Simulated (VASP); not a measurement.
# B4F (C2/m) in VASP: relaxation of cell and atoms with PBE

Aim: the relaxation of cell and atoms of B4F with PBE.

Everything below comes from runs of VASP 6.6.1. Logs are shortened: lines on timing, memory, paths and dates and some standing lists are left out, and cuts for length are marked.

**1. The cell of the first run**

Symmetry: C2/m, No. 12, monoclinic system. The conventional cell has a = 3.693 Å, b = 2.610 Å, c = 8.313 Å, α = 90.00°, β = 95.08°, γ = 90.00°. B (site symmetry m) has 3 F at 1.96 to 2.04 Å and 9 B at 2.25 to 2.61 Å within 2.7 Å. Within 3.0 Å of B (site symmetry m) lie 14 B at 2.19 to 2.96 Å. F (site symmetry 2/m) has 6 B at 1.96 to 2.04 Å and 6 F at 2.26 to 2.61 Å within 2.7 Å.

The cell was generated, and may not be a known phase.

**2. Relaxation of cell and atoms, PBE**

Contents of INCAR:

```
PREC = Accurate
ENCUT = 1350
EDIFF = 1E-7
ISMEAR = 0
SIGMA = 0.1
LREAL = False
LASPH = True
NELM = 120
ALGO = Normal
ISIF = 3
LWAVE = False
LCHARG = False
GGA = PE
IBRION = 2
NSW = 90
EDIFFG = -0.04
GGA_COMPAT = False
NELMIN = 4
```

Contents of KPOINTS:

```
Automatic mesh
0
Gamma
  8 8 2
```

Contents of POSCAR:

```
B4F
1.0
    1.8462825100     -1.3051873300      0.0000000000
    1.8462825100      1.3051873300      0.0000000000
   -0.7364608900      0.0000000000      8.2807131800
B F
4 1
Direct
    0.6130560000      0.6130560000      0.8219469800
    0.1987099900      0.1987099900      0.6059489800
    0.8012900100      0.8012900100      0.3940510200
    0.3869440000      0.3869440000      0.1780530200
    0.0000000000      0.0000000000      0.0000000000
```

Potentials or basis: VASP PAW PBE potentials, release 64 (B_h, F_h).

Launch:

```bash
$ cat potpaw_PBE.64/B_h/POTCAR potpaw_PBE.64/F_h/POTCAR > POTCAR
$ mpirun -np 1 vasp_std > vasp.out
```

OUTCAR:

```text
PREC = Accurate
   ENCUT = 1350
   EDIFF = 1E-7
   ISMEAR = 0
   LREAL = False
   LASPH = True
   NELM = 120
   ISIF = 3
   GGA = PE
   IBRION = 2
   NSW = 90
   EDIFFG = -0.04
   NELMIN = 4

 ion  position               nearest neighbor table
   1  0.613  0.613  0.822-
   2  0.199  0.199  0.606-
   3  0.801  0.801  0.394-
   4  0.387  0.387  0.178-
   5  0.000  0.000  0.000-

  LATTYP: Found a base centered monoclinic cell.
 ALAT       =     3.6925650200
 B/A-ratio  =     0.7069272026
 C/A-ratio  =     2.2513883713
 COS(beta)  =    -0.0885872293

  Lattice vectors:

 A1 = (   1.8462825100,  -1.3051873300,   0.0000000000)
 A2 = (   1.8462825100,   1.3051873300,   0.0000000000)
 A3 = (  -0.7364608900,   0.0000000000,   8.2807131800)

Analysis of symmetry for initial positions (statically):
=====================================================================
 Subroutine PRICEL returns:
 Original cell was already a primitive cell.

 Routine SETGRP: Setting up the symmetry group for a
 base centered monoclinic supercell.

 Subroutine GETGRP returns: Found  4 space group operations
 (whereof  4 operations were pure point group operations)
 out of a pool of  4 trial point group operations.

The static configuration has the point symmetry C_2h.

Analysis of symmetry for dynamics (positions and initial velocities):
=====================================================================
 Subroutine PRICEL returns:
 Original cell was already a primitive cell.

 Routine SETGRP: Setting up the symmetry group for a
 base centered monoclinic supercell.

 Subroutine GETGRP returns: Found  4 space group operations
 (whereof  4 operations were pure point group operations)
 out of a pool of  4 trial point group operations.

The dynamic configuration has the point symmetry C_2h.

 Subroutine INISYM returns: Found  4 space group operations
 (whereof  4 operations are pure point group operations),
 and found     1 'primitive' translations

----------------------------------------------------------------------------------------

                                     Primitive cell

  volume of cell :      39.9088

  direct lattice vectors                    reciprocal lattice vectors
     1.846282510 -1.305187330  0.000000000     0.270814459 -0.383086771  0.024085396
     1.846282510  1.305187330  0.000000000     0.270814459  0.383086771  0.024085396
    -0.736460890  0.000000000  8.280713180     0.000000000  0.000000000  0.120762545

  length of vectors
     2.261033629  2.261033629  8.313397946     0.469761697  0.469761697  0.120762545

[... 119 lines left out ...]
 Gauss-broadening in eV      SIGMA  =   0.10
  energy-cutoff  :     1350.00
  volume of cell :       39.91
 maximum number of plane-waves:      4524
   NGX = 13   NGY = 13   NGZ = 49

--------------------------------------- Ionic step        1  -------------------------------------------

 number of electron      18.9999999 magnetization

 Free energy of the ion-electron system (eV)
  ---------------------------------------------------
  ext. energy  EPLUGINS =         0.00000000
  ---------------------------------------------------
  free energy    TOTEN  =       -20.82501733 eV

  energy without entropy =      -20.81718049  energy(sigma->0) =      -20.82109891

------------------------ aborting loop because EDIFF is reached ----------------------------------------

  FORCE on cell =-STRESS in cart. coord.  units (eV):
  Direction    XX          YY          ZZ          XY          YZ          ZX
  --------------------------------------------------------------------------------------
  -------------------------------------------------------------------------------------
  Total       -5.9102577     -5.0569111     -1.0659442      0.0000000      0.0000000     -3.0512478
  in kB     -237.2729633   -203.0145482    -42.7933537      0.0000000      0.0000000   -122.4952680
  external PRESSURE =    -161.0269550 kB  Pullay stress =       0.0000000 kB
[... 98 lines left out ...]
  FREE ENERGIE OF THE ION-ELECTRON SYSTEM (eV)
  ---------------------------------------------------
  free  energy   TOTEN  =       -23.0701561408 eV

  energy  without entropy=      -23.0659104381  energy(sigma->0) =      -23.06803329

 E-fermi :  10.1025     XC(G=0): -12.7690

 val. band max:       10.0788544668   @ k =  -0.3750   0.3750   0.5000
 cond. band min:      10.1328665226   @ k =   0.5000   0.1250   0.0000
 fundamental gap:      0.0540120559
 Fermi energy:        10.1025241433

 k-point     1 :       0.0000    0.0000    0.0000
  band No.  band energies     occupation
      1     -15.4856      2.00000
      2      -7.5416      2.00000
      3      -6.3676      2.00000
      4      -2.0234      2.00000
      5      -0.4510      2.00000
      6       6.1444      2.00000
      7       7.9097      2.00000
      8       8.8344      2.00000
      9       9.7110      2.00000
     10      14.6708      0.00000
     11      19.7046      0.00000
     12      19.8384      0.00000
     13      20.8361      0.00000
[... 356 lines left out ...]
      2      -5.6623      2.00000
      3      -4.1090      2.00000
      4      -1.0559      2.00000
      5       2.7240      2.00000
      6       4.3866      2.00000
      7       6.4082      2.00000
      8       9.1865      2.00000
      9       9.9493      1.96974
     10      11.1864      0.00000
     11      12.4035      0.00000
     12      15.3170      0.00000
     13      15.9886      0.00000

 [... further k-points ...]

[... ionic steps 4 to 28 ...]

--------------------------------------- Ionic step       29  -------------------------------------------

 number of electron      19.0000001 magnetization

------------------------ aborting loop because EDIFF is reached ----------------------------------------
[... 73 lines left out ...]
--------------------------------------- Ionic step       31  -------------------------------------------

 number of electron      19.0000001 magnetization

 Free energy of the ion-electron system (eV)
  ---------------------------------------------------
  ext. energy  EPLUGINS =         0.00000000
  ---------------------------------------------------
  free energy    TOTEN  =       -28.61172472 eV

  energy without entropy =      -28.60693913  energy(sigma->0) =      -28.60933193

 E-fermi :   6.5182     XC(G=0): -11.3624

 val. band max:        6.4015677682   @ k =   0.1250   0.0000  -0.0000
 cond. band min:       6.5390107308   @ k =  -0.3750   0.1250  -0.0000
 fundamental gap:      0.1374429626
 Fermi energy:         6.5182170086

 k-point     1 :       0.0000    0.0000    0.0000
  band No.  band energies     occupation
      1     -20.7819      2.00000
      2      -6.9760      2.00000
      3      -6.5089      2.00000
      4      -2.0269      2.00000
      5       0.1351      2.00000
      6       0.4672      2.00000
      7       1.5948      2.00000
      8       7.3100      0.00000
      9       8.0281      0.00000
     10      11.3949      0.00000
     11      11.7184      0.00000
     12      11.9697      0.00000
     13      12.3065      0.00000
[... 400 lines left out ...]
  FREE ENERGIE OF THE ION-ELECTRON SYSTEM (eV)
  ---------------------------------------------------
  free  energy   TOTEN  =       -28.6117247207 eV

  energy  without entropy=      -28.6069391303  energy(sigma->0) =      -28.60933193

 reached required accuracy - stopping structural energy minimisation
```

CONTCAR:

```text
B4F
   1.00000000000000
     2.0356211090237610   -1.5180222821826688   -0.4566721736630330
     2.0356211090237610    1.5180222821826688   -0.4566721736630330
    -3.2713327956469018    0.0000000000000000    7.1650476317829934
  B               F
     4     1
Direct
     0.7182948737504946    0.7182948737504946    0.7537217878347690
     0.1557637585390274    0.1557637585390274    0.6355859892839910
     0.8442362414609726    0.8442362414609726    0.3644140107160093
     0.2817051262495058    0.2817051262495058    0.2462782121652310
     0.0000000000000000    0.0000000000000000    0.0000000000000000

  0.00000000E+00  0.00000000E+00  0.00000000E+00
  0.00000000E+00  0.00000000E+00  0.00000000E+00
  0.00000000E+00  0.00000000E+00  0.00000000E+00
  0.00000000E+00  0.00000000E+00  0.00000000E+00
  0.00000000E+00  0.00000000E+00  0.00000000E+00
```

Wall time 29 min (1 thread of Intel Xeon Platinum 8259CL at 2.50GHz (Skylake/Cascade Lake), shared host); peak memory 0.32 GiB.

What came out:

| Quantity | Value |
| --- | --- |
| Free energy | -28.6117 eV |
| Relaxed volume | 7.95 Å³/atom |
| Relaxed cell | a = 2.580 Å, b = 2.580 Å, c = 7.877 Å, α = 119.26°, β = 119.26°, γ = 72.08° |
| Space group after relaxing (to 0.1 Å) | C2/m (No. 12) |
| Energy gained by relaxing | 1557.3 meV/atom |
| Ionic steps | 31 |
| Pressure after relaxing | 0.4 GPa |
| Largest force after relaxing | 0.038 eV/Å |
| Band gap on the k mesh | zero (an odd number of electrons rules out a gap without spin polarisation) |

Forces on the atoms (eV/Å):
```
B    0.018  0.000  0.012
B   -0.034  0.000 -0.017
B    0.034  0.000  0.017
B   -0.018  0.000 -0.012
F    0.000  0.000  0.000
```

Stress tensor (GPa, compression positive):
```
0.17 0.00 0.39
0.00 0.37 0.00
0.39 0.00 0.66
```

Step by step:
| step | energy change (eV) | largest force (eV/Å) | pressure (GPa) | volume (Å³) |
| --- | --- | --- | --- | --- |
| 1 | 0.0000 | 3.6722 | -16.10 | 39.91 |
| 2 | -1.7290 | 2.4147 | -10.41 | 35.40 |
| 3 | -2.2451 | 0.6537 | 17.32 | 31.41 |
| 4 | -2.2701 | 0.7396 | 10.00 | 32.13 |
| 5 | -2.9738 | 3.1320 | 27.68 | 31.91 |
| 6 | -3.0093 | 2.3414 | 23.34 | 31.97 |
| 7 | -3.6001 | 2.1846 | 15.84 | 33.86 |
| 8 | -3.6506 | 4.9537 | 15.33 | 35.21 |
| 9 | -3.6894 | 3.2132 | 14.65 | 34.65 |
| 10 | -4.5028 | 3.1540 | -1.21 | 37.80 |
| 11 | -5.1698 | 2.3727 | -20.20 | 43.85 |
| 12 | -5.9647 | 1.0183 | -20.94 | 44.54 |
| 13 | -5.3303 | 2.8347 | -19.94 | 45.40 |
| 14 | -6.4590 | 0.1773 | -21.80 | 45.06 |
| 15 | -7.1718 | 0.3108 | -10.99 | 41.66 |
| 16 | -7.4163 | 0.3939 | 1.19 | 39.14 |
| 17 | -7.4239 | 0.4198 | 5.09 | 38.50 |
| 18 | -7.6536 | 0.5773 | 6.83 | 38.11 |
| 19 | -7.6752 | 0.8528 | 8.19 | 37.94 |
| 20 | -7.7591 | 0.2963 | 2.13 | 39.11 |
| 21 | -7.7661 | 0.3649 | -0.13 | 39.59 |
| 22 | -7.7752 | 0.1836 | -1.00 | 39.81 |
| 23 | -7.7759 | 0.1813 | -1.29 | 39.88 |
| 24 | -7.7813 | 0.1101 | -0.18 | 39.74 |
| 25 | -7.7821 | 0.1030 | 0.46 | 39.66 |
| 26 | -7.7834 | 0.0948 | 0.21 | 39.73 |
| 27 | -7.7844 | 0.1405 | -0.28 | 39.86 |
| 28 | -7.7852 | 0.0775 | -0.34 | 39.88 |
| 29 | -7.7856 | 0.0630 | -0.41 | 39.91 |
| 30 | -7.7861 | 0.0528 | -0.21 | 39.87 |
| 31 | -7.7867 | 0.0382 | 0.40 | 39.75 |

Final structure:
```
B F
1.0
     2.03562   -1.51802   -0.45667
     2.03562    1.51802   -0.45667
    -3.27133    0.00000    7.16505
B F
4 1
Direct
  0.71830 0.71830 0.75372
  0.15576 0.15576 0.63559
  0.84424 0.84424 0.36441
  0.28171 0.28171 0.24628
  0.00000 0.00000 0.00000
```

Levels at points of the mesh, in eV from the Fermi level:
```
           k point  band 6  band 7  band 8  band 9  band 10  band 11  band 12  band 13
(0.00, 0.00, 0.00)   -6.05   -4.92    0.79    1.51     4.88     5.20     5.45     5.79
(0.50, 0.00, 0.00)   -6.31   -6.05   -5.23   -2.56     2.68     3.42     5.00     5.85
(0.50, 0.50, 0.00)   -5.75   -4.92   -3.39   -2.89    -2.19    -0.77     3.73     5.61
(0.00, 0.00, 0.50)   -6.05   -3.17    0.45    1.85     1.96     4.76     6.27     8.33
(0.50, 0.00, 0.50)   -6.92   -6.27   -5.19   -1.75     2.38     2.80     3.91     7.28
(0.50, 0.50, 0.50)   -5.80   -4.16   -3.93   -3.46    -1.49    -0.14     4.11     4.16
```

Caveat: the k points lie up to 0.43 Å⁻¹ apart in the final cell, too coarse for converged energies and pressures of a metal; an odd number of electrons without spin polarisation forces a metal; a magnetic or distorted state may lie lower.

The gap in the log of VASP goes by the Fermi energy; the results here count the filled bands.